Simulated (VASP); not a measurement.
# Zr in VASP: a series of runs, part 2 of 4

VASP 6.6.1.

## 3. Electric field gradients, LDA (equal xx and yy strain of +1 %)

INCAR reads:

```
SYSTEM = Zr
PREC     = Accurate       ! precision mode
ENCUT    = 520            ! plane-wave cutoff, eV
EDIFF    = 1E-8           ! SCF threshold, eV
ISMEAR   = -1             ! smearing method
SIGMA    = 0.03           ! smearing width, eV
LREAL    = .FALSE.        ! projectors in reciprocal space
LASPH    = .TRUE.         ! aspherical terms in the spheres
NELM     = 80             ! most SCF steps
ALGO     = Normal         ! electronic algorithm
ISIF     = 2              ! what is computed and relaxed
LWAVE    = .FALSE.        ! write WAVECAR
LCHARG   = .FALSE.        ! write CHGCAR
GGA      = CA             ! functional
LEFG     = .TRUE.       
NBANDS   = 12             ! bands
```

KPOINTS reads:

```
Automatic mesh
0
G
  16 16 16
  0 0 0
```

POSCAR reads:

```
Zr
1.0
   -1.8281000000      1.8281000000      1.8100000000
    1.8281000000     -1.8281000000      1.8100000000
    1.8281000000      1.8281000000     -1.8100000000
Zr
1
Direct
    0.0000000000      0.0000000000      0.0000000000
```

Potentials or basis: VASP PAW LDA potentials, release 64 (Zr_sv).

Started as:

```console
$ cat potpaw_LDA.64/Zr_sv/POTCAR > POTCAR
$ mpirun -np 1 vasp_std > vasp.out
```

OUTCAR:

```text
SYSTEM = Zr
   PREC = Accurate
   ENCUT = 520
   EDIFF = 1E-8
   ISMEAR = -1
   LREAL = .FALSE.
   LASPH = .TRUE.
   NELM = 80
   ISIF = 2
   GGA = CA

 ion  position               nearest neighbor table
   1  0.000  0.000  0.000-

  LATTYP: Found a body centered tetragonal cell.
 ALAT       =     3.6562000000
 C/A-ratio  =     0.9900990099

  Lattice vectors:

 A1 = (  -1.8281000000,   1.8281000000,   1.8100000000)
 A2 = (   1.8281000000,  -1.8281000000,   1.8100000000)
 A3 = (   1.8281000000,   1.8281000000,  -1.8100000000)

Analysis of symmetry for initial positions (statically):
=====================================================================
 Subroutine PRICEL returns:
 Original cell was already a primitive cell.

 Routine SETGRP: Setting up the symmetry group for a
 body centered tetragonal supercell.

 Subroutine GETGRP returns: Found 16 space group operations
 (whereof 16 operations were pure point group operations)
 out of a pool of 16 trial point group operations.

The static configuration has the point symmetry D_4h.

Analysis of symmetry for dynamics (positions and initial velocities):
=====================================================================
 Subroutine PRICEL returns:
 Original cell was already a primitive cell.

 Routine SETGRP: Setting up the symmetry group for a
 body centered tetragonal supercell.

 Subroutine GETGRP returns: Found 16 space group operations
 (whereof 16 operations were pure point group operations)
 out of a pool of 16 trial point group operations.

The dynamic configuration has the point symmetry D_4h.

 Subroutine INISYM returns: Found 16 space group operations
 (whereof 16 operations are pure point group operations),
 and found     1 'primitive' translations

----------------------------------------------------------------------------------------

                                     Primitive cell

  volume of cell :      24.1957

  direct lattice vectors                    reciprocal lattice vectors
    -1.828100000  1.828100000  1.810000000     0.000000000  0.273508014  0.276243094
     1.828100000 -1.828100000  1.810000000     0.273508014  0.000000000  0.276243094
     1.828100000  1.828100000 -1.810000000     0.273508014  0.273508014  0.000000000

  length of vectors
     3.155946644  3.155946644  3.155946644     0.388737547  0.388737547  0.386798743

  position of ions in fractional coordinates (direct lattice)
     0.000000000  0.000000000  0.000000000

  ion indices of the primitive-cell ions
   primitive index   ion index
                 1           1

----------------------------------------------------------------------------------------

 KPOINTS: Automatic mesh

Automatic generation of k-mesh.
 Grid dimensions read from file:
 generate k-points for:   16   16   16

 Generating k-lattice:

[... 72 lines left out ...]
   NELECT =      12.0000    total number of electrons
   NUPDOWN=      -1.0000    fix difference up-down
   EMIN   =  10.00;   EMAX   =-10.00  energy-range for DOS
   EFERMI =   0.00;   METHOD = LEGACY
   ISMEAR =    -1;   SIGMA  =   0.03  broadening in eV -4-tet -1-fermi 0-gaus
   EFERMI_NEDOS =   21; number of points for ismear=-14 and -15
   IALGO  =     38    algorithm
   IMIX   =      4    mixing-type and parameters
     AMIX     =   0.40;   BMIX     =  1.00
     AMIX_MAG =   1.60;   BMIX_MAG =  1.00
  volume/ion in A,a.u.               =      24.20       163.28
  Fermi-wavevector in a.u.,A,eV,Ry     =   1.295853  2.448807 22.847381  1.679235
  Thomas-Fermi vector in A             =   2.427346
   LORBIT       =      0    0 simple, 1 ext, 2 COOP (PROOUT), +10 PAW based schemes
   GGA     = CA    functional components
   LHFCALC =     F    Hartree Fock is set to
   AEXX    =    0.0000 exact exchange contribution
   IVDW    =     0    specifies the selected vdW correction
   LEPSILON=     F    determine dielectric tensor
   LRPA    =     F    only Hartree local field effects (RPA)
 non-spin polarized calculation
  energy-cutoff  :      520.00
  volume of cell :       24.20
 maximum number of plane-waves:       682
   NGX = 11   NGY = 11   NGZ = 11

 number of electron      12.0000000 magnetization

 Free energy of the ion-electron system (eV)
  ---------------------------------------------------
  ext. energy  EPLUGINS =         0.00000000
  ---------------------------------------------------
  free energy    TOTEN  =        -9.13733985 eV

  energy without entropy =       -9.13090262  energy(sigma->0) =       -9.13412123

 E-fermi :   8.0969     XC(G=0): -11.1158

 val. band max:        8.0958870241   @ k =   0.1875   0.1875  -0.0000
 cond. band min:       8.0972440663   @ k =   0.3750   0.2500   0.0625
 fundamental gap:      0.0013570422
 Fermi energy:         8.0968668304

 k-point     1 :       0.0000    0.0000    0.0000
  band No.  band energies     occupation
      1     -40.2048      2.00000
      2     -17.9047      2.00000
      3     -17.9042      2.00000
      4     -17.9042      2.00000
      5       2.8135      2.00000
      6       9.0895      0.00000
      7       9.1815      0.00000
      8       9.1815      0.00000
      9      11.4705      0.00000
     10      11.5957      0.00000
     11      20.3495      0.00000
     12      20.3495      0.00000
[... 331 lines left out ...]
 k-point    24 :      -0.0625    0.0625    0.0000
  band No.  band energies     occupation
      1     -40.1999      2.00000
      2     -17.9395      2.00000
      3     -17.9154      2.00000
      4     -17.9042      2.00000
      5       2.9409      2.00000
      6       9.0666      0.00000
      7       9.1000      0.00000
      8       9.3039      0.00000
      9      11.3422      0.00000
     10      11.5923      0.00000
     11      20.4595      0.00000
     12      20.6518      0.00000

 [... further k-points ...]

------------------------ aborting loop because EDIFF is reached ----------------------------------------

  FORCE on cell =-STRESS in cart. coord.  units (eV):
  Direction    XX          YY          ZZ          XY          YZ          ZX
  --------------------------------------------------------------------------------------
  -------------------------------------------------------------------------------------
  Total       -1.6111002     -1.6111002     -1.6507006      0.0000000      0.0000000      0.0000000
  in kB     -106.6828653   -106.6828653   -109.3050974      0.0000000      0.0000000      0.0000000
  external PRESSURE =    -107.5569427 kB  Pullay stress =       0.0000000 kB

 VOLUME and BASIS-vectors are now :
 -----------------------------------------------------------------------------
  energy-cutoff  :      520.00
  volume of cell :       24.20
      direct lattice vectors                 reciprocal lattice vectors
    -1.828100000  1.828100000  1.810000000     0.000000000  0.273508014  0.276243094
     1.828100000 -1.828100000  1.810000000     0.273508014  0.000000000  0.276243094
     1.828100000  1.828100000 -1.810000000     0.273508014  0.273508014  0.000000000

 POSITION                                       TOTAL-FORCE (eV/Angst)
 -----------------------------------------------------------------------------------
      0.00000      0.00000      0.00000         0.000000      0.000000     -0.000000
 -----------------------------------------------------------------------------------
    total drift:                               -0.000000      0.000000     -0.000000

  FREE ENERGIE OF THE ION-ELECTRON SYSTEM (eV)
  ---------------------------------------------------
  free  energy   TOTEN  =        -9.1373398456 eV

  energy  without entropy=       -9.1309026187  energy(sigma->0) =       -9.13412123

 Electric field gradients (V/A^2)
---------------------------------------------------------------------
 ion       V_xx      V_yy      V_zz      V_xy      V_xz      V_yz
---------------------------------------------------------------------
   1      -0.425    -0.425     0.850    -0.000    -0.000    -0.000
---------------------------------------------------------------------

 Electric field gradients after diagonalization (V/A^2)
 (convention: |V_zz| > |V_xx| > |V_yy|)
----------------------------------------------------------------------
 ion       V_xx      V_yy      V_zz     asymmetry (V_yy - V_xx)/ V_zz
----------------------------------------------------------------------
   1      -0.425    -0.425     0.850       0.000
----------------------------------------------------------------------

           NMR quadrupolar parameters

 Cq : quadrupolar parameter    Cq=e*Q*V_zz/h
 eta: asymmetry parameters     (V_yy - V_xx)/ V_zz
 Q  : nuclear electric quadrupole moment in mb (millibarn)
----------------------------------------------------------------------
 ion       Cq(MHz)       eta       Q (mb)
----------------------------------------------------------------------
   1       0.002       0.000       1.000
----------------------------------------------------------------------
```

Run time: 23 s. Hardware: 1 thread of Intel Xeon 6975P-C (Granite Rapids), shared host; peak memory 0.2 GiB.

Results:

```
Free energy                             : -9.1373 eV
Pressure                                : -10.8 GPa
Band gap on the k mesh                  : zero (bands 6 and 7 overlap by 1.73 eV)
Largest electric field gradient by atom : Zr +0.8 V/Å²
```

Stress tensor (GPa, compression positive):
```
-10.67   0.00   0.00
  0.00 -10.67   0.00
  0.00   0.00 -10.93
```

Electric field gradients, principal values (V/Å²):
```csv
atom,least,middle,greatest (by size)
1 Zr,-0.425,-0.425,0.850
```

Caveat: the cell differs from its parent crystal (equal xx and yy strain of +1 %); the cell stands under tension; without QUAD_EFG the Cq values of the log hold for a quadrupole moment of 1 mb, not for the nuclei.

## 4. Electric field gradients, LDA (equal xy, yz and zx shear strains of -2 %)

INCAR reads:

```
PREC = Accurate
ENCUT = 520
EDIFF = 1E-8
ISMEAR = -1
SIGMA = 0.03
LREAL = False
LASPH = True
NELM = 80
ALGO = Normal
ISIF = 2
LWAVE = False
LCHARG = False
LEFG = True
NBANDS = 12
```

KPOINTS reads:

```
Automatic mesh
0
Gamma
  16 16 16
```

POSCAR reads:

```
Zr
1.0
   -1.8462000000      1.8100000000      1.8100000000
    1.8100000000     -1.8462000000      1.8100000000
    1.8100000000      1.8100000000     -1.8462000000
Zr
1
Direct
    0.0000000000      0.0000000000      0.0000000000
```

Potentials or basis: VASP PAW LDA potentials, release 64 (Zr_sv).

Started as:

```console
$ cat potpaw_LDA.64/Zr_sv/POTCAR > POTCAR
$ mpirun -np 1 vasp_std > vasp.out
```

OUTCAR:

```text
PREC = Accurate
   ENCUT = 520
   EDIFF = 1E-8
   ISMEAR = -1
   LREAL = False
   LASPH = True
   NELM = 80
   ISIF = 2

 ion  position               nearest neighbor table
   1  0.000  0.000  0.000-

  LATTYP: Found a trigonal (rhomboedric) cell.
 ALAT       =     3.1560504495
 COS(alpha) =    -0.3420602552

  Lattice vectors:

 A1 = (  -1.8462000000,   1.8100000000,   1.8100000000)
[... 565 lines left out ...]
 -----------------------------------------------------------------------------------
    total drift:                                0.000000      0.000000      0.000000

  FREE ENERGIE OF THE ION-ELECTRON SYSTEM (eV)
  ---------------------------------------------------
  free  energy   TOTEN  =        -9.1659174329 eV

  energy  without entropy=       -9.1600705482  energy(sigma->0) =       -9.16299399

 Electric field gradients (V/A^2)
---------------------------------------------------------------------
 ion       V_xx      V_yy      V_zz      V_xy      V_xz      V_yz
---------------------------------------------------------------------
   1      -0.000    -0.000    -0.000    11.392    11.392    11.392
---------------------------------------------------------------------

 Electric field gradients after diagonalization (V/A^2)
 (convention: |V_zz| > |V_xx| > |V_yy|)
----------------------------------------------------------------------
 ion       V_xx      V_yy      V_zz     asymmetry (V_yy - V_xx)/ V_zz
----------------------------------------------------------------------
   1     -11.392   -11.392    22.785       0.000
----------------------------------------------------------------------

           NMR quadrupolar parameters

 Cq : quadrupolar parameter    Cq=e*Q*V_zz/h
 eta: asymmetry parameters     (V_yy - V_xx)/ V_zz
 Q  : nuclear electric quadrupole moment in mb (millibarn)
----------------------------------------------------------------------
 ion       Cq(MHz)       eta       Q (mb)
----------------------------------------------------------------------
   1       0.055       0.000       1.000
----------------------------------------------------------------------
```

Wall time 29 s (1 thread of Intel Xeon 6975P-C (Granite Rapids), shared host); peak memory 0.22 GiB.

Results:

```yaml
Free_energy: -9.1659 eV
Pressure: -9.4 GPa
Band_gap_on_the_k_mesh: zero (bands 6 and 7 overlap by 1.71 eV)
Largest_electric_field_gradient_by_atom: Zr +22.8 V/Å²
```

Electric field gradients, principal values (V/Å²):
```tsv
atom	least	middle	greatest (by size)
1 Zr	-11.392	-11.392	22.785
```

Caveat: the cell differs from its parent crystal (equal xy, yz and zx shear strains of -2 %); the cell stands under tension; without QUAD_EFG the Cq values of the log hold for a quadrupole moment of 1 mb, not for the nuclei.

(Continued in part 3 of 4.)
